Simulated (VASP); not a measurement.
**F2: single point with PBEsol**

The system is F2, in a box.

```
F
1.0
    12.00000    0.00000    0.00000
     0.00000   12.20000    0.00000
     0.00000    0.00000   12.40000
F
2
Direct
  0.50000 0.50000 0.44363
  0.50000 0.50000 0.55637
```

```yaml
Program: VASP 6.6.1
Task: single point
Functional: PBEsol
Potentials_or_basis: VASP PAW PBE potentials, release 64 (F)
Cutoff: 520 eV
k_mesh: 1 × 1 × 1
Occupations: gaussian, width 0.01 eV
Spin: no spin polarisation
Dipole_correction: no
k_mesh_for_the_DOS: 1 × 1 × 1
Occupations_for_the_DOS: gaussian
Further_INCAR_settings: ALGO = Normal; EDIFF = 1e-06; NELMDL = -8
```

The valence electrons inside the program's atomic spheres are F 5.89.

Levels at points of the mesh, in eV from the valence-band top:
```
           k point  band 4  band 5  band 6  band 7  band 8  band 9  band 10  band 11
(0.00, 0.00, 0.00)   -3.56   -3.56    0.00    0.00    3.66    9.06     9.93    10.07
```

Run time: 5.4 min on 1 thread of Intel Xeon 8481C, on a shared host, peak memory 1.3 GiB.
